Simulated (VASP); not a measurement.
# MnO (rock salt type) (Fm-3m) in VASP: a series of runs, part 2 of 2

VASP 6.6.1. Earlier steps stand in the parts before.

### 4 Single point, PBE

This run uses another cell than the first one, of 8.65 Å³/atom.

INCAR reads:

```
SYSTEM = MnO
ALGO = Normal
EDIFF = 1E-6
ENCUT = 520
GGA = PE
ISIF = 2
ISMEAR = -1
LASPH = .True.
LCHARG = .True.
LELF = .True.
LREAL = .False.
LVHAR = .True.
LWAVE = .False.
NBANDS = 16
NELM = 80
PREC = Accurate
SIGMA = 0.06122561905347299
```

KPOINTS reads:

```
k-points
0
Gamma
  23 23 23
  0 0 0
```

POSCAR reads:

```
MnO
1.0
    0.0000000000      2.0524696328      2.0524696328
    2.0524696328      0.0000000000      2.0524696328
    2.0524696328      2.0524696328      0.0000000000
Mn O
1 1
Direct
    0.0000000000      0.0000000000      0.0000000000
    0.5000000000      0.5000000000      0.5000000000
```

Potentials or basis: VASP PAW PBE potentials, release 64 (Mn_pv, O).

The run is started by

```console
cat potpaw_PBE.64/Mn_pv/POTCAR potpaw_PBE.64/O/POTCAR > POTCAR
mpirun -np 1 vasp_std > vasp.out
```

OUTCAR:

```text
SYSTEM = MnO
   EDIFF = 1E-6
   ENCUT = 520
   GGA = PE
   ISIF = 2
   ISMEAR = -1
   LASPH = .True.
   LREAL = .False.
   NELM = 80
   PREC = Accurate

 ion  position               nearest neighbor table
   1  0.000  0.000  0.000-   2 2.05   2 2.05   2 2.05   2 2.05   2 2.05   2 2.05
   2  0.500  0.500  0.500-   1 2.05   1 2.05   1 2.05   1 2.05   1 2.05   1 2.05

  LATTYP: Found a face centered cubic cell.
 ALAT       =     4.1049392656

  Lattice vectors:

 A1 = (   0.0000000000,   2.0524696328,   2.0524696328)
 A2 = (   2.0524696328,   0.0000000000,   2.0524696328)
 A3 = (   2.0524696328,   2.0524696328,   0.0000000000)

Analysis of symmetry for initial positions (statically):
=====================================================================
 Subroutine PRICEL returns:
 Original cell was already a primitive cell.

 Routine SETGRP: Setting up the symmetry group for a
 face centered cubic supercell.

 Subroutine GETGRP returns: Found 48 space group operations
 (whereof 48 operations were pure point group operations)
 out of a pool of 48 trial point group operations.

The static configuration has the point symmetry O_h .

Analysis of symmetry for dynamics (positions and initial velocities):
=====================================================================
 Subroutine PRICEL returns:
 Original cell was already a primitive cell.

 Routine SETGRP: Setting up the symmetry group for a
 face centered cubic supercell.

 Subroutine GETGRP returns: Found 48 space group operations
 (whereof 48 operations were pure point group operations)
 out of a pool of 48 trial point group operations.

The dynamic configuration has the point symmetry O_h .

 Subroutine INISYM returns: Found 48 space group operations
 (whereof 48 operations are pure point group operations),
 and found     1 'primitive' translations

----------------------------------------------------------------------------------------

                                     Primitive cell

  volume of cell :      17.2926

  direct lattice vectors                    reciprocal lattice vectors
     0.000000000  2.052469633  2.052469633    -0.243608964  0.243608964  0.243608964
     2.052469633  0.000000000  2.052469633     0.243608964 -0.243608964  0.243608964
     2.052469633  2.052469633  0.000000000     0.243608964  0.243608964 -0.243608964

  length of vectors
     2.902630391  2.902630391  2.902630391     0.421943102  0.421943102  0.421943102

  position of ions in fractional coordinates (direct lattice)
     0.000000000  0.000000000  0.000000000
     0.500000000  0.500000000  0.500000000

  ion indices of the primitive-cell ions
   primitive index   ion index
                 1           1
                 2           2

----------------------------------------------------------------------------------------

 KPOINTS: k-points

Automatic generation of k-mesh.
 Grid dimensions read from file:
 generate k-points for:   23   23   23

 Generating k-lattice:

  Cartesian coordinates                     Fractional coordinates (reciprocal lattice)
    -0.010591694  0.010591694  0.010591694     0.043478261  0.000000000  0.000000000
     0.010591694 -0.010591694  0.010591694     0.000000000  0.043478261  0.000000000
     0.010591694  0.010591694 -0.010591694     0.000000000  0.000000000  0.043478261

  Length of vectors
     0.018345352  0.018345352  0.018345352

  Shift w.r.t. Gamma in fractional coordinates (k-lattice)
     0.000000000  0.000000000  0.000000000

 Subroutine IBZKPT returns following result:
 ===========================================

 Found    364 irreducible k-points:

 Following reciprocal coordinates:
            Coordinates               Weight
  0.000000  0.000000  0.000000      1.000000
  0.043478  0.000000  0.000000      8.000000
  0.086957  0.000000  0.000000      8.000000
  0.130435  0.000000  0.000000      8.000000
  0.173913  0.000000  0.000000      8.000000
  0.217391  0.000000  0.000000      8.000000
[... 16 lines left out ...]
  0.478261  0.043478  0.000000     24.000000
 -0.478261  0.043478  0.000000     24.000000
 [... further k-points ...]
   k-points           NKPTS =    364   k-points in BZ     NKDIM =    364   number of bands    NBANDS=     16
   number of dos      NEDOS =    301   number of ions     NIONS =      2
   total plane-waves  NPLWV =  13824
   dimension x,y,z NGX =    24 NGY =   24 NGZ =   24
   dimension x,y,z NGXF=    48 NGYF=   48 NGZF=   48
   ions per type =               1   1
   NGX,Y,Z   is equivalent  to a cutoff of  13.75, 13.75, 13.75 a.u.
   NGXF,Y,Z  is equivalent  to a cutoff of  27.49, 27.49, 27.49 a.u.
 SYSTEM =  MnO
   PREC   = accura    normal or accurate (medium, high low for compatibility)
   ISTART =      0    job   : 0-new  1-cont  2-samecut
   ICHARG =      2    charge: 1-file 2-atom 10-const
   ISPIN  =      1    spin polarized calculation?
   LNONCOLLINEAR =      F non collinear calculations
   LSORBIT =      F    spin-orbit coupling
   LASPH  =      T    aspherical Exc in radial PAW
   ENCUT  =  520.0 eV  38.22 Ry    6.18 a.u.   5.40  5.40  5.40*2*pi/ulx,y,z
   NELM   =     80;   NELMIN=  2; NELMDL= -5     # of ELM steps
   EDIFF  = 0.1E-05   stopping-criterion for ELM
   LREAL  =      F    real-space projection
   EDIFFG = 0.1E-04   stopping-criterion for IOM
   NSW    =      0    number of steps for IOM
   IBRION =     -1    ionic relax: 0-MD 1-quasi-New 2-CG
   NFREE  =      0    steps in history (QN), initial steepest desc. (CG)
   ISIF   =      2    stress and relaxation
   ISYM   =      2    0-nonsym 1-usesym 2-fastsym
   POTIM  = 0.5000    time-step for ionic-motion
   TEBEG  =    0.0;   TEEND  =   0.0 temperature during run
   PSTRESS=    0.0 pullay stress
   NELECT =      19.0000    total number of electrons
   NUPDOWN=      -1.0000    fix difference up-down
   EMIN   =  10.00;   EMAX   =-10.00  energy-range for DOS
   EFERMI =   0.00;   METHOD = LEGACY
   ISMEAR =    -1;   SIGMA  =   0.06  broadening in eV -4-tet -1-fermi 0-gaus
   EFERMI_NEDOS =   21; number of points for ismear=-14 and -15
   IALGO  =     38    algorithm
   IMIX   =      4    mixing-type and parameters
     AMIX     =   0.40;   BMIX     =  1.00
     AMIX_MAG =   1.60;   BMIX_MAG =  1.00
  volume/ion in A,a.u.               =       8.65        58.35
  Fermi-wavevector in a.u.,A,eV,Ry     =   1.689297  3.192308 38.827268  2.853724
  Thomas-Fermi vector in A             =   2.771449
   LORBIT       =      0    0 simple, 1 ext, 2 COOP (PROOUT), +10 PAW based schemes
   GGA     = PE    functional components
   LHFCALC =     F    Hartree Fock is set to
   AEXX    =    0.0000 exact exchange contribution
   IVDW    =     0    specifies the selected vdW correction
   LEPSILON=     F    determine dielectric tensor
   LRPA    =     F    only Hartree local field effects (RPA)
 non-spin polarized calculation
  energy-cutoff  :      520.00
  volume of cell :       17.29
 maximum number of plane-waves:       487
 NGX is ok and might be reduce to    24
   NGX = 11   NGY = 11   NGZ = 11

 number of electron      19.0000004 magnetization

 Free energy of the ion-electron system (eV)
  ---------------------------------------------------
  ext. energy  EPLUGINS =         0.00000000
  ---------------------------------------------------
  free energy    TOTEN  =       -14.87823104 eV

  energy without entropy =      -14.81332920  energy(sigma->0) =      -14.84578012

 E-fermi :  10.3133     XC(G=0): -13.4134

 val. band max:       10.3127587840   @ k =  -0.4783   0.2609   0.0000
 cond. band min:      10.3133888546   @ k =  -0.4783   0.0870   0.0435
 fundamental gap:      0.0006300706
 Fermi energy:        10.3133286628

 k-point     1 :       0.0000    0.0000    0.0000
  band No.  band energies     occupation
      1     -37.9579      2.00000
      2     -37.9579      2.00000
      3     -37.9579      2.00000
      4     -11.9598      2.00000
      5       5.5217      2.00000
      6       5.5217      2.00000
[... 8 lines left out ...]
     15      29.8558      0.00000
     16      29.8559      0.00000
[... 419 lines left out ...]
 k-point    24 :      -0.4783    0.0435    0.0000
  band No.  band energies     occupation
      1     -38.1483      2.00000
      2     -37.9814      2.00000
      3     -37.9795      2.00000
      4     -10.4376      2.00000
      5       0.5243      2.00000
      6       3.1452      2.00000
[... 8 lines left out ...]
     15      24.7719      0.00000
     16      25.0000      0.00000

 [... further k-points ...]

------------------------ aborting loop because EDIFF is reached ----------------------------------------

  FORCE on cell =-STRESS in cart. coord.  units (eV):
  Direction    XX          YY          ZZ          XY          YZ          ZX
  --------------------------------------------------------------------------------------
  -------------------------------------------------------------------------------------
  Total        0.0968792      0.0968792      0.0968792     -0.0000000     -0.0000000      0.0000000
  in kB        8.9759624      8.9759624      8.9759624     -0.0000000     -0.0000000      0.0000000
  external PRESSURE =       8.9759624 kB  Pullay stress =       0.0000000 kB

 VOLUME and BASIS-vectors are now :
 -----------------------------------------------------------------------------
  energy-cutoff  :      520.00
  volume of cell :       17.29
      direct lattice vectors                 reciprocal lattice vectors
     0.000000000  2.052469633  2.052469633    -0.243608964  0.243608964  0.243608964
     2.052469633  0.000000000  2.052469633     0.243608964 -0.243608964  0.243608964
     2.052469633  2.052469633  0.000000000     0.243608964  0.243608964 -0.243608964

 POSITION                                       TOTAL-FORCE (eV/Angst)
 -----------------------------------------------------------------------------------
      0.00000      0.00000      0.00000         0.000000      0.000000      0.000000
      2.05247      2.05247      2.05247        -0.000000     -0.000000     -0.000000
 -----------------------------------------------------------------------------------
    total drift:                                0.000000     -0.000000     -0.000000

  FREE ENERGIE OF THE ION-ELECTRON SYSTEM (eV)
  ---------------------------------------------------
  free  energy   TOTEN  =       -14.8782310431 eV

  energy  without entropy=      -14.8133291987  energy(sigma->0) =      -14.84578012
```

stdout:

```text
POSCAR found type information on POSCAR MnO
 POSCAR found :  2 types and       2 ions
 scaLAPACK will be used
 LDA part: xc-table for (Slater+PW92), standard interpolation
 POSCAR, INCAR and KPOINTS ok, starting setup
 FFT: planning ... GRIDC
 FFT: planning ... GRID_SOFT
 FFT: planning ... GRID
 WAVECAR not read
 entering main loop
```

Run time: 2.2 min. Hardware: 1 thread of Intel Xeon 8259CL, shared host; peak memory 0.22 GiB.

Results:

| Quantity | Value |
| --- | --- |
| Free energy | -14.8782 eV |
| Pressure | 0.9 GPa |
| Band gap on the k mesh | zero (an odd number of electrons rules out a gap without spin polarisation) |

Caveat: an odd number of electrons without spin polarisation forces a metal; a magnetic or distorted state may lie lower; the run has no spin polarisation; semilocal functionals often make such compounds metallic where correlation or magnetic order opens a gap, which also shifts bond lengths. Spin polarisation is off, so any magnetic state and its effect on volume and gap are missing.

### 5 Single point, PBE

This run uses another cell than the first one, of 8.65 Å³/atom.

INCAR reads:

```
PREC = Accurate
ENCUT = 520
EDIFF = 1E-6
ISMEAR = -1
SIGMA = 0.06122561905347299
LREAL = F
LASPH = T
NELM = 100
ALGO = Normal
ISIF = 2
LWAVE = F
LCHARG = F
GGA = PE
NBANDS = 16
```

KPOINTS reads:

```
regular mesh
0
Gamma
  23 23 23
```

POSCAR is that of step 4.

The run is started by

```console
cat potpaw_PBE.64/Mn_pv/POTCAR potpaw_PBE.64/O/POTCAR > POTCAR
mpirun -np 1 vasp_std > vasp.out
```

It took 2.5 min on 1 thread of Intel Xeon 8259CL, shared host; peak memory 0.22 GiB.

It converged, with:

```yaml
Free_energy: -14.8782 eV
Pressure: 0.9 GPa
Band_gap_on_the_k_mesh: zero (an odd number of electrons rules out a gap without spin polarisation)
```

Levels at points of the mesh, in eV from the Fermi level:
| k point | band 8 | band 9 | band 10 | band 11 | band 12 | band 13 |
| --- | --- | --- | --- | --- | --- | --- |
| (0.00, 0.00, 0.00) | -1.74 | -1.74 | -1.74 | -0.94 | -0.94 | 1.65 |

Caveat: an odd number of electrons without spin polarisation forces a metal; a magnetic or distorted state may lie lower; the run has no spin polarisation; semilocal functionals often make such compounds metallic where correlation or magnetic order opens a gap, which also shifts bond lengths. With open d or f shells a metallic result of PBE can be an artefact of self-interaction; +U or a hybrid may open a gap.

### 6 Single point, PBE

This run uses another cell than the first one, of 8.82 Å³/atom.

INCAR reads:

```
PREC = Accurate
ENCUT = 520
EDIFF = 1E-6
ISMEAR = -1
SIGMA = 0.06122561905347299
LREAL = False
LASPH = True
NELM = 60
ALGO = Normal
ISIF = 2
LWAVE = False
LCHARG = False
GGA = PE
NBANDS = 16
```

KPOINTS reads:

```
Automatic mesh
0
Gamma
  23 23 23
```

POSCAR reads:

```
MnO
1.0
    0.0000000000      2.0660625431      2.0660625431
    2.0660625431      0.0000000000      2.0660625431
    2.0660625431      2.0660625431      0.0000000000
Mn O
1 1
Direct
    0.0000000000      0.0000000000      0.0000000000
    0.5000000000      0.5000000000      0.5000000000
```

Potentials or basis: VASP PAW PBE potentials, release 64 (Mn_pv, O).

The run is started by

```console
cat potpaw_PBE.64/Mn_pv/POTCAR potpaw_PBE.64/O/POTCAR > POTCAR
mpirun -np 1 vasp_std > vasp.out
```

OUTCAR:

```text
PREC = Accurate
   ENCUT = 520
   EDIFF = 1E-6
   ISMEAR = -1
   LREAL = False
   LASPH = True
   NELM = 60
   ISIF = 2
   GGA = PE

 ion  position               nearest neighbor table
   1  0.000  0.000  0.000-   2 2.07   2 2.07   2 2.07   2 2.07   2 2.07   2 2.07
   2  0.500  0.500  0.500-   1 2.07   1 2.07   1 2.07   1 2.07   1 2.07   1 2.07

  LATTYP: Found a face centered cubic cell.
 ALAT       =     4.1321250862

  Lattice vectors:

[... 642 lines left out ...]

------------------------ aborting loop because EDIFF is reached ----------------------------------------

  FORCE on cell =-STRESS in cart. coord.  units (eV):
  Direction    XX          YY          ZZ          XY          YZ          ZX
  --------------------------------------------------------------------------------------
  -------------------------------------------------------------------------------------
  Total       -0.4180322     -0.4180322     -0.4180322      0.0000000      0.0000000     -0.0000000
  in kB      -37.9716884    -37.9716884    -37.9716884      0.0000000      0.0000000     -0.0000000
  external PRESSURE =     -37.9716884 kB  Pullay stress =       0.0000000 kB

 VOLUME and BASIS-vectors are now :
 -----------------------------------------------------------------------------
  energy-cutoff  :      520.00
  volume of cell :       17.64
      direct lattice vectors                 reciprocal lattice vectors
     0.000000000  2.066062543  2.066062543    -0.242006227  0.242006227  0.242006227
     2.066062543  0.000000000  2.066062543     0.242006227 -0.242006227  0.242006227
     2.066062543  2.066062543  0.000000000     0.242006227  0.242006227 -0.242006227

 POSITION                                       TOTAL-FORCE (eV/Angst)
 -----------------------------------------------------------------------------------
      0.00000      0.00000      0.00000        -0.000000     -0.000000     -0.000000
      2.06606      2.06606      2.06606         0.000000      0.000000      0.000000
 -----------------------------------------------------------------------------------
    total drift:                                0.000000     -0.000000     -0.000000

  FREE ENERGIE OF THE ION-ELECTRON SYSTEM (eV)
  ---------------------------------------------------
  free  energy   TOTEN  =       -14.8755686709 eV

  energy  without entropy=      -14.8085827410  energy(sigma->0) =      -14.84207571
```

OSZICAR:

```text
N       E                     dE             d eps       ncg     rms          rms(c)
DAV:   1     0.152843965989E+03    0.15284E+03   -0.10923E+04 11736   0.147E+03
DAV:   2    -0.115169329195E+02   -0.16436E+03   -0.15721E+03 12872   0.381E+02
DAV:   3    -0.173432172558E+02   -0.58263E+01   -0.57798E+01 12448   0.782E+01
DAV:   4    -0.173828631330E+02   -0.39646E-01   -0.39643E-01 13360   0.669E+00
DAV:   5    -0.173833394135E+02   -0.47628E-03   -0.47628E-03 12648   0.714E-01    0.164E+01
DAV:   6    -0.160748320249E+02    0.13085E+01   -0.15536E+01 14000   0.539E+01    0.128E+01
DAV:   7    -0.148989134027E+02    0.11759E+01   -0.48142E+00 12736   0.331E+01    0.619E+00
DAV:   8    -0.148882526996E+02    0.10661E-01   -0.35107E-01 12096   0.770E+00    0.117E+00
DAV:   9    -0.148766227842E+02    0.11630E-01   -0.43526E-02 12016   0.306E+00    0.287E-01
DAV:  10    -0.148756619921E+02    0.96079E-03   -0.36557E-03 14736   0.739E-01    0.127E-01
DAV:  11    -0.148755862539E+02    0.75738E-04   -0.56158E-04 11848   0.264E-01    0.356E-02
DAV:  12    -0.148755703707E+02    0.15883E-04   -0.54627E-05 11784   0.971E-02    0.153E-02
DAV:  13    -0.148755689838E+02    0.13869E-05   -0.95208E-06 12792   0.330E-02    0.647E-03
DAV:  14    -0.148755686709E+02    0.31288E-06   -0.23472E-07  5984   0.560E-03
   1 F= -.14875569E+02 E0= -.14842076E+02  d E =-.669859E-01
```

stdout:

```text
POSCAR found type information on POSCAR MnO
 POSCAR found :  2 types and       2 ions
 scaLAPACK will be used
 LDA part: xc-table for (Slater+PW92), standard interpolation
 POSCAR, INCAR and KPOINTS ok, starting setup
 FFT: planning ... GRIDC
 FFT: planning ... GRID_SOFT
 FFT: planning ... GRID
 WAVECAR not read
 entering main loop
```

Run time: 2.6 min. Hardware: 1 thread of Intel Xeon 8259CL, shared host; peak memory 0.23 GiB.

Results:

* Free energy: -14.8756 eV
* Pressure: -3.8 GPa
* Band gap on the k mesh: zero (an odd number of electrons rules out a gap without spin polarisation)

Caveat: the cell stands under tension; an odd number of electrons without spin polarisation forces a metal; a magnetic or distorted state may lie lower; the run has no spin polarisation; semilocal functionals often make such compounds metallic where correlation or magnetic order opens a gap, which also shifts bond lengths. With open d or f shells a metallic result of PBE can be an artefact of self-interaction; +U or a hybrid may open a gap.

### 7 The runs side by side

| cell | gap on the mesh (eV) | pressure (GPa) |
| --- | --- | --- |
| a = 2.883 Å, angles 60.0°, 2 atoms | none | 6.2 |
| a = 2.903 Å, angles 60.0°, 2 atoms | none | 0.9 |
| a = 2.922 Å, angles 60.0°, 2 atoms | none | -3.8 |

Alike in all rows: task single point; level PBE; potentials or basis VASP PAW PBE potentials, release 64 (Mn_pv, O); no spin polarisation; k mesh 23 × 23 × 23; cutoff (eV) 520; smearing fermi-dirac 0.0612256 eV.

Caveats: an odd number of electrons without spin polarisation forces a metal; a magnetic or distorted state may lie lower; the run has no spin polarisation; semilocal functionals often make such compounds metallic where correlation or magnetic order opens a gap, which also shifts bond lengths; the cell stands under pressure (at least some runs); the cell stands under tension (at least some runs).

Total energies depend on the potentials used, so only differences within one code and one set of settings carry meaning.
